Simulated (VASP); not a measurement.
# AlGa3N4 (P-43m) in VASP: notebook

The runs below take AlGa3N4 through single point, with r2SCAN.

Program: VASP 6.6.1. These are calculated values, not measurements. Logs are shortened: lines on timing, memory, paths and dates and some standing lists are left out, and cuts for length are marked.

## 1. The cell of the first run

It takes space group P-43m (No. 215, cubic). Conventional cell: a = 4.458 Å, b = 4.458 Å, c = 4.458 Å, α = 90.00°, β = 90.00°, γ = 90.00°. Al (site symmetry -43m) has 4 N at 1.89 Å within 2.5 Å. Within 2.6 Å of Ga (site symmetry -42m) lie 4 N at 1.94 Å. N (site symmetry 3m) has 1 Al at 1.89 Å and 3 Ga at 1.94 Å within 2.5 Å.

## 2. Single point, r2SCAN

The input, POSCAR:

```
AlGa3N4
1.0
    4.4580287354      0.0000000000      0.0000000000
    0.0000000000      4.4580287354      0.0000000000
    0.0000000000      0.0000000000      4.4580287354
Al Ga N
1 3 4
Direct
    0.0000000000      0.0000000000      0.0000000000
    0.5000000000      0.5000000000      0.0000000000
    0.5000000000      0.0000000000      0.5000000000
    0.0000000000      0.5000000000      0.5000000000
    0.7553567307      0.7553567307      0.2446432693
    0.7553567307      0.2446432693      0.7553567307
    0.2446432693      0.7553567307      0.7553567307
    0.2446432693      0.2446432693      0.2446432693
```

The input, INCAR.step1:

```
SYSTEM = AlGa3N4
PREC = Accurate
ENCUT = 1460
ISMEAR = 0
SIGMA = 0.02
LREAL = .FALSE.
LASPH = .TRUE.
NELM = 120
NBANDS = 41
GGA = PE
ALGO = Normal
EDIFF = 1E-5
LWAVE = .TRUE.
LCHARG = .FALSE.
GGA_COMPAT = .FALSE.
```

The input, INCAR.step2:

```
SYSTEM = AlGa3N4
PREC = Accurate
ENCUT = 1460
EDIFF = 1E-6
ISMEAR = 0
SIGMA = 0.02
LREAL = .FALSE.
LASPH = .TRUE.
NELM = 120
ALGO = Normal
ISIF = 2
LWAVE = .FALSE.
LCHARG = .FALSE.
METAGGA = R2SCAN
LMIXTAU = .TRUE.
NBANDS = 41
ISTART = 1
GGA_COMPAT = .FALSE.
```

The input, KPOINTS:

```
Automatic mesh
0
G
  6 6 6
  0 0 0
```

Potentials or basis: VASP PAW PBE potentials, release 64 (Al, Ga_d, N_h).

Started as:

```
cat potpaw_PBE.64/Al/POTCAR potpaw_PBE.64/Ga_d/POTCAR potpaw_PBE.64/N_h/POTCAR > POTCAR
cp INCAR.step1 INCAR
mpirun -np 1 vasp_std > vasp.out
cp INCAR.step2 INCAR
mpirun -np 1 vasp_std > vasp.out
```

OUTCAR:

```text
SYSTEM = AlGa3N4
   PREC = Accurate
   ENCUT = 1460
   EDIFF = 1E-6
   ISMEAR = 0
   LREAL = .FALSE.
   LASPH = .TRUE.
   NELM = 120
   ISIF = 2
   METAGGA = R2SCAN
   ISTART = 1

 ion  position               nearest neighbor table
   1  0.000  0.000  0.000-   5 1.89   6 1.89   7 1.89   8 1.89
   2  0.500  0.500  0.000-   5 1.94   6 1.94   7 1.94   8 1.94
   3  0.500  0.000  0.500-   5 1.94   6 1.94   7 1.94   8 1.94
   4  0.000  0.500  0.500-   5 1.94   6 1.94   7 1.94   8 1.94
   5  0.755  0.755  0.245-   1 1.89   2 1.94   3 1.94   4 1.94
   6  0.755  0.245  0.755-   1 1.89   2 1.94   3 1.94   4 1.94
   7  0.245  0.755  0.755-   1 1.89   2 1.94   3 1.94   4 1.94
   8  0.245  0.245  0.245-   1 1.89   2 1.94   3 1.94   4 1.94

  LATTYP: Found a simple cubic cell.
 ALAT       =     4.4580287354

  Lattice vectors:

 A1 = (   4.4580287354,   0.0000000000,   0.0000000000)
 A2 = (   0.0000000000,   4.4580287354,   0.0000000000)
 A3 = (   0.0000000000,   0.0000000000,   4.4580287354)

Analysis of symmetry for initial positions (statically):
=====================================================================
 Subroutine PRICEL returns:
 Original cell was already a primitive cell.

 Routine SETGRP: Setting up the symmetry group for a
 simple cubic supercell.

 Subroutine GETGRP returns: Found 24 space group operations
 (whereof 24 operations were pure point group operations)
 out of a pool of 48 trial point group operations.

The static configuration has the point symmetry T_d .

Analysis of symmetry for dynamics (positions and initial velocities):
=====================================================================
 Subroutine PRICEL returns:
 Original cell was already a primitive cell.

 Routine SETGRP: Setting up the symmetry group for a
 simple cubic supercell.

 Subroutine GETGRP returns: Found 24 space group operations
 (whereof 24 operations were pure point group operations)
 out of a pool of 48 trial point group operations.

The dynamic configuration has the point symmetry T_d .

 Subroutine INISYM returns: Found 24 space group operations
 (whereof 24 operations are pure point group operations),
 and found     1 'primitive' translations

----------------------------------------------------------------------------------------

                                     Primitive cell

  volume of cell :      88.5990

  direct lattice vectors                    reciprocal lattice vectors
     4.458028735  0.000000000  0.000000000     0.224314391  0.000000000  0.000000000
     0.000000000  4.458028735  0.000000000     0.000000000  0.224314391  0.000000000
     0.000000000  0.000000000  4.458028735     0.000000000  0.000000000  0.224314391

  length of vectors
     4.458028735  4.458028735  4.458028735     0.224314391  0.224314391  0.224314391

  position of ions in fractional coordinates (direct lattice)
     0.000000000  0.000000000  0.000000000
     0.500000000  0.500000000  0.000000000
     0.500000000  0.000000000  0.500000000
     0.000000000  0.500000000  0.500000000
     0.755356731  0.755356731  0.244643269
     0.755356731  0.244643269  0.755356731
     0.244643269  0.755356731  0.755356731
     0.244643269  0.244643269  0.244643269

  ion indices of the primitive-cell ions
   primitive index   ion index
                 1           1
                 2           2
                 3           3
                 4           4
                 5           5
                 6           6
                 7           7
                 8           8

----------------------------------------------------------------------------------------

 KPOINTS: Automatic mesh

Automatic generation of k-mesh.
 Grid dimensions read from file:
 generate k-points for:    6    6    6

 Generating k-lattice:

  Cartesian coordinates                     Fractional coordinates (reciprocal lattice)
     0.037385732  0.000000000  0.000000000     0.166666667  0.000000000  0.000000000
     0.000000000  0.037385732  0.000000000     0.000000000  0.166666667  0.000000000
     0.000000000  0.000000000  0.037385732     0.000000000  0.000000000  0.166666667

  Length of vectors
     0.037385732  0.037385732  0.037385732

  Shift w.r.t. Gamma in fractional coordinates (k-lattice)
     0.000000000  0.000000000  0.000000000

 Subroutine IBZKPT returns following result:
 ===========================================

 Found     20 irreducible k-points:

 Following reciprocal coordinates:
            Coordinates               Weight
  0.000000  0.000000  0.000000      1.000000
  0.166667  0.000000  0.000000      6.000000
  0.333333  0.000000  0.000000      6.000000
  0.500000  0.000000  0.000000      3.000000
  0.166667  0.166667  0.000000     12.000000
  0.333333  0.166667  0.000000     24.000000
[... 12 lines left out ...]
  0.500000  0.500000  0.333333      6.000000
  0.500000  0.500000  0.500000      1.000000
   k-points           NKPTS =     20   k-points in BZ     NKDIM =     20   number of bands    NBANDS=     41
   number of dos      NEDOS =    301   number of ions     NIONS =      8
   total plane-waves  NPLWV = 175616
   dimension x,y,z NGX =    56 NGY =   56 NGZ =   56
   dimension x,y,z NGXF=   112 NGYF=  112 NGZF=  112
   ions per type =               1   3   4
   NGX,Y,Z   is equivalent  to a cutoff of  20.88, 20.88, 20.88 a.u.
   NGXF,Y,Z  is equivalent  to a cutoff of  41.77, 41.77, 41.77 a.u.
 SYSTEM =  AlGa3N4
   PREC   = accura    normal or accurate (medium, high low for compatibility)
   ISTART =      1    job   : 0-new  1-cont  2-samecut
   ICHARG =      0    charge: 1-file 2-atom 10-const
   ISPIN  =      1    spin polarized calculation?
   LNONCOLLINEAR =      F non collinear calculations
   LSORBIT =      F    spin-orbit coupling
   LASPH  =      T    aspherical Exc in radial PAW
   ENCUT  = 1460.0 eV 107.31 Ry   10.36 a.u.  13.89 13.89 13.89*2*pi/ulx,y,z
   NELM   =    120;   NELMIN=  2; NELMDL=  0     # of ELM steps
   EDIFF  = 0.1E-05   stopping-criterion for ELM
   LREAL  =      F    real-space projection
   EDIFFG = 0.1E-04   stopping-criterion for IOM
   NSW    =      0    number of steps for IOM
   IBRION =     -1    ionic relax: 0-MD 1-quasi-New 2-CG
   NFREE  =      0    steps in history (QN), initial steepest desc. (CG)
   ISIF   =      2    stress and relaxation
   ISYM   =      2    0-nonsym 1-usesym 2-fastsym
   POTIM  = 0.5000    time-step for ionic-motion
   TEBEG  =    0.0;   TEEND  =   0.0 temperature during run
   PSTRESS=    0.0 pullay stress
   NELECT =      62.0000    total number of electrons
   NUPDOWN=      -1.0000    fix difference up-down
   EMIN   =  10.00;   EMAX   =-10.00  energy-range for DOS
   EFERMI =   0.00;   METHOD = LEGACY
   ISMEAR =     0;   SIGMA  =   0.02  broadening in eV -4-tet -1-fermi 0-gaus
   EFERMI_NEDOS =   21; number of points for ismear=-14 and -15
   IALGO  =     38    algorithm
   IMIX   =      4    mixing-type and parameters
     AMIX     =   0.40;   BMIX     =  1.00
     AMIX_MAG =   1.60;   BMIX_MAG =  1.00
  volume/ion in A,a.u.               =      11.07        74.74
  Fermi-wavevector in a.u.,A,eV,Ry     =   1.453436  2.746595 28.741977  2.112476
  Thomas-Fermi vector in A             =   2.570703
   LORBIT       =      0    0 simple, 1 ext, 2 COOP (PROOUT), +10 PAW based schemes
   METAGGA = R2SCAN    functional components
   LHFCALC =     F    Hartree Fock is set to
   AEXX    =    0.0000 exact exchange contribution
   IVDW    =     0    specifies the selected vdW correction
   LEPSILON=     F    determine dielectric tensor
   LRPA    =     F    only Hartree local field effects (RPA)
 non-spin polarized calculation
 Gauss-broadening in eV      SIGMA  =   0.02
  energy-cutoff  :     1460.00
  volume of cell :       88.60
 maximum number of plane-waves:     11296
 NGX is ok and might be reduce to    56

 number of electron      61.9999996 magnetization

 Free energy of the ion-electron system (eV)
  ---------------------------------------------------
  ext. energy  EPLUGINS =         0.00000000
  ---------------------------------------------------
  free energy    TOTEN  =       -84.87047593 eV

  energy without entropy =      -84.87047593  energy(sigma->0) =      -84.87047593

 E-fermi :   5.7023     XC(G=0): -12.4019

 val. band max:        5.5440884765   @ k =   0.0000   0.0000   0.0000
 cond. band min:       8.3957511868   @ k =   0.0000   0.0000   0.0000
 fundamental gap:      2.8516627103
 Fermi energy:         5.7022737533

 k-point     1 :       0.0000    0.0000    0.0000
  band No.  band energies     occupation
      1     -10.9896      2.00000
      2      -9.5788      2.00000
      3      -9.5788      2.00000
      4      -9.5788      2.00000
      5      -7.9612      2.00000
      6      -7.9612      2.00000
[... 33 lines left out ...]
     40      17.2029      0.00000
     41      17.2029      0.00000

 k-point     2 :       0.1667    0.0000    0.0000
  band No.  band energies     occupation
      1     -10.8769      2.00000
      2      -9.6331      2.00000
      3      -9.5813      2.00000
      4      -9.5813      2.00000
      5      -7.9647      2.00000
      6      -7.9570      2.00000
[... 33 lines left out ...]
     40      17.4297      0.00000
     41      17.4297      0.00000

 k-point     3 :       0.3333    0.0000    0.0000
  band No.  band energies     occupation
      1     -10.5715      2.00000
      2      -9.8184      2.00000
      3      -9.5863      2.00000
      4      -9.5863      2.00000
      5      -7.9394      2.00000
      6      -7.9394      2.00000
[... 699 lines left out ...]
      2      -9.7807      2.00000
      3      -9.7807      2.00000
      4      -9.7694      2.00000
      5      -7.9569      2.00000
      6      -7.9569      2.00000
[... 33 lines left out ...]
     40      16.5337      0.00000
     41      16.7082      0.00000

 k-point    20 :       0.5000    0.5000    0.5000
  band No.  band energies     occupation
      1      -9.9682      2.00000
      2      -9.7745      2.00000
      3      -9.7745      2.00000
      4      -9.7745      2.00000
      5      -7.9617      2.00000
      6      -7.9616      2.00000
[... 33 lines left out ...]
     40      16.2219      0.00000
     41      16.2219      0.00000

------------------------ aborting loop because EDIFF is reached ----------------------------------------

  FORCE on cell =-STRESS in cart. coord.  units (eV):
  Direction    XX          YY          ZZ          XY          YZ          ZX
  --------------------------------------------------------------------------------------
  -------------------------------------------------------------------------------------
  Total        0.9212536      0.9212536      0.9212536     -0.0000000      0.0000000     -0.0000000
  in kB       16.6594707     16.6594707     16.6594707     -0.0000000      0.0000000     -0.0000000
  external PRESSURE =      16.6594707 kB  Pullay stress =       0.0000000 kB

 VOLUME and BASIS-vectors are now :
 -----------------------------------------------------------------------------
  energy-cutoff  :     1460.00
  volume of cell :       88.60
      direct lattice vectors                 reciprocal lattice vectors
     4.458028735  0.000000000  0.000000000     0.224314391  0.000000000  0.000000000
     0.000000000  4.458028735  0.000000000     0.000000000  0.224314391  0.000000000
     0.000000000  0.000000000  4.458028735     0.000000000  0.000000000  0.224314391

 POSITION                                       TOTAL-FORCE (eV/Angst)
 -----------------------------------------------------------------------------------
      0.00000      0.00000      0.00000        -0.000000     -0.000000     -0.000000
      2.22901      2.22901      0.00000         0.000000     -0.000000     -0.000000
      2.22901      0.00000      2.22901         0.000000     -0.000000     -0.000000
      0.00000      2.22901      2.22901         0.000000     -0.000000     -0.000000
      3.36740      3.36740      1.09063         0.047251      0.047251     -0.047251
      3.36740      1.09063      3.36740         0.047251     -0.047251      0.047251
      1.09063      3.36740      3.36740        -0.047251      0.047251      0.047251
      1.09063      1.09063      1.09063        -0.047251     -0.047251     -0.047251
 -----------------------------------------------------------------------------------
    total drift:                               -0.000000     -0.000000     -0.000000

  FREE ENERGIE OF THE ION-ELECTRON SYSTEM (eV)
  ---------------------------------------------------
  free  energy   TOTEN  =       -84.8704759334 eV

  energy  without entropy=      -84.8704759334  energy(sigma->0) =      -84.87047593
```

Wall time 12 min (1 thread of Intel Xeon 6975P-C (Granite Rapids), shared host); peak memory 0.64 GiB.

Results:

```
Free energy            : -84.8705 eV
Pressure               : 1.7 GPa
Largest force          : 0.082 eV/Å
Band gap on the k mesh : 2.85 eV
```

Forces in eV/Å, atoms in the order of the input:
```
Al   0.000  0.000  0.000
Ga   0.000  0.000  0.000
Ga   0.000  0.000  0.000
Ga   0.000  0.000  0.000
N    0.047  0.047 -0.047
N    0.047 -0.047  0.047
N   -0.047  0.047  0.047
N   -0.047 -0.047 -0.047
```

Caveat: the PAW data sets were made with another functional, which shifts forces and pressure a little.

## 3. Single point, r2SCAN

This run uses another cell than the first one, of 10.92 Å³/atom.

POSCAR: that of step 2 with these lines changed.

```diff
@@ -2,5 +2,5 @@
 1.0
-    4.4580287354      0.0000000000      0.0000000000
-    0.0000000000      4.4580287354      0.0000000000
-    0.0000000000      0.0000000000      4.4580287354
+    4.4367089529      0.0000000000      0.0000000000
+    0.0000000000      4.4367089529      0.0000000000
+    0.0000000000      0.0000000000      4.4367089529
 Al Ga N
```

The input, INCAR.step1:

```
SYSTEM = AlGa3N4
PREC     = Accurate       ! precision mode
ENCUT    = 1460           ! plane-wave cutoff, eV
ISMEAR   = 0              ! smearing method
SIGMA    = 0.02           ! smearing width, eV
LREAL    = .False.        ! projectors in reciprocal space
LASPH    = .True.         ! aspherical terms in the spheres
NELM     = 120            ! most SCF steps
NBANDS   = 41             ! bands
GGA      = PE             ! functional
ALGO     = Normal         ! electronic algorithm
EDIFF    = 1E-5           ! SCF threshold, eV
LWAVE    = .True.         ! write WAVECAR
LCHARG   = .False.        ! write CHGCAR
GGA_COMPAT= .False.
```

The input, INCAR.step2:

```
SYSTEM = AlGa3N4
PREC     = Accurate       ! precision mode
ENCUT    = 1460           ! plane-wave cutoff, eV
EDIFF    = 1E-6           ! SCF threshold, eV
ISMEAR   = 0              ! smearing method
SIGMA    = 0.02           ! smearing width, eV
LREAL    = .False.        ! projectors in reciprocal space
LASPH    = .True.         ! aspherical terms in the spheres
NELM     = 120            ! most SCF steps
ALGO     = Normal         ! electronic algorithm
ISIF     = 2              ! what is computed and relaxed
LWAVE    = .False.        ! write WAVECAR
LCHARG   = .True.         ! write CHGCAR
METAGGA  = R2SCAN         ! meta-GGA
LMIXTAU  = .True.       
LELF     = .True.         ! ELF
LVHAR    = .True.       
NBANDS   = 41             ! bands
ISTART   = 1            
GGA_COMPAT= .False.
```

The input, KPOINTS:

```
regular mesh
0
Gamma
  6 6 6
  0 0 0
```

Potentials or basis: VASP PAW PBE potentials, release 64 (Al, Ga_d, N_h).

Started as:

```
cat potpaw_PBE.64/Al/POTCAR potpaw_PBE.64/Ga_d/POTCAR potpaw_PBE.64/N_h/POTCAR > POTCAR
cp INCAR.step1 INCAR
mpirun -np 1 vasp_std > vasp.out
cp INCAR.step2 INCAR
mpirun -np 1 vasp_std > vasp.out
```

Wall time 16 min (1 thread of Intel Xeon Platinum 8488C (Sapphire Rapids), shared host); peak memory 0.64 GiB.

The run converged. Its results:

* Free energy: -84.8444 eV
* Pressure: 4.7 GPa
* Largest force: 0.087 eV/Å
* Band gap on the k mesh: 2.96 eV

Forces in eV/Å, atoms in the order of the input:
```
Al   0.000  0.000  0.000
Ga   0.000  0.000  0.000
Ga   0.000  0.000  0.000
Ga   0.000  0.000  0.000
N    0.050  0.050 -0.050
N    0.050 -0.050  0.050
N   -0.050  0.050  0.050
N   -0.050 -0.050 -0.050
```

Levels at points of the mesh, in eV from the valence-band top:
```
           k point  band 27  band 28  band 29  band 30  band 31  band 32  band 33  band 34  band 35  band 36
(0.00, 0.00, 0.00)    -2.57    -2.57     0.00     0.00     0.00     2.96     3.94     3.94     3.94     7.28
(0.50, 0.00, 0.00)    -2.88    -1.56    -1.56    -1.23    -1.23     5.54     5.64     6.84     6.84     8.58
(0.50, 0.50, 0.00)    -3.12    -1.02    -1.00    -1.00    -0.62     7.47     7.69     7.69     8.03     8.12
(0.50, 0.50, 0.50)    -0.77    -0.77    -0.69    -0.69    -0.69     5.73     5.73     5.73     7.08     9.90
```

Caveat: the cell stands under pressure; the PAW data sets were made with another functional, which shifts forces and pressure a little.

(Part 1 of 2 ends here.)
